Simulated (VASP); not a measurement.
Runs of VASP 6.6.1 on In. The structure is that of space group P6_3/mmc (No. 194), or close to it. The cells are those of the table. This isn't the form of In at room conditions, which is tetragonal.

| cell | further INCAR settings | gap on the mesh (eV) | pressure (GPa) |
| --- | --- | --- | --- |
| a = 3.409, b = 3.409, c = 5.222 Å, angles 90.0, 90.0, 120.0°, 2 atoms | ALGO = Fast; EDIFF = 1e-06; NBANDS = 20 | none | 0.0 |
| a = 3.316, b = 3.316, c = 5.550 Å, angles 90.0, 90.0, 120.0°, 2 atoms | ALGO = Fast; EDIFF = 1e-06; NBANDS = 20 | none | (c) |
| a = 3.291, b = 3.291, c = 5.714 Å, angles 90.0, 90.0, 120.0°, 2 atoms | ALGO = Fast; EDIFF = 1e-07; NBANDS = 20 | none | (b) |
| a = 3.341, b = 3.341, c = 5.386 Å, angles 90.0, 90.0, 120.0°, 2 atoms | ALGO = Fast; EDIFF = 1e-06; NBANDS = 20 | none | 0.3 |
| a = 3.366, b = 3.366, c = 5.222 Å, angles 90.0, 90.0, 120.0°, 2 atoms | ALGO = Fast; EDIFF = 1e-07; NBANDS = 20 | none | 1.2 |
| a = 3.351, b = 3.351, c = 5.386 Å, angles 90.0, 90.0, 120.0°, 2 atoms | ALGO = Fast; EDIFF = 1e-06; NBANDS = 20 | none | 0.1 |
| a = 3.316, b = 3.316, c = 5.550 Å, angles 90.0, 90.0, 120.0°, 2 atoms | ALGO = Fast; EDIFF = 1e-07; NBANDS = 20 | none | -0.3 |
| a = 3.282, b = 3.282, c = 5.714 Å, angles 90.0, 90.0, 120.0°, 2 atoms | ALGO = Fast; EDIFF = 1e-07; NBANDS = 20 | none | (a) |

Alike in all rows: task single point; level PBE+D3(BJ); potentials or basis VASP PAW PBE potentials, release 64 (In_d); no spin polarisation; k mesh 15 × 15 × 8; cutoff (eV) 520; smearing gaussian 0.1 eV.

**Question.** Fill in the values left out.

**Answer.** (a) -0.5; (b) -0.8; (c) -0.4.

Caveats: spin-orbit coupling is left out, which moves the levels of the heavy elements.

A k mesh can miss the band edges, and the runs leave out spin-orbit coupling on In.

A gap of «none» marks levels without a gap at the run's occupations.

Cost: 8 timed runs behind this (PBE+D3(BJ) single point; inputs of 2 atoms) took 78 s to 2.1 min of wall time each (median 92 s), on one MPI rank of AMD EPYC 9R45 (Zen 5). Launch command: `mpirun -np 1 vasp_std > vasp.out`. The hosts were shared with other jobs.
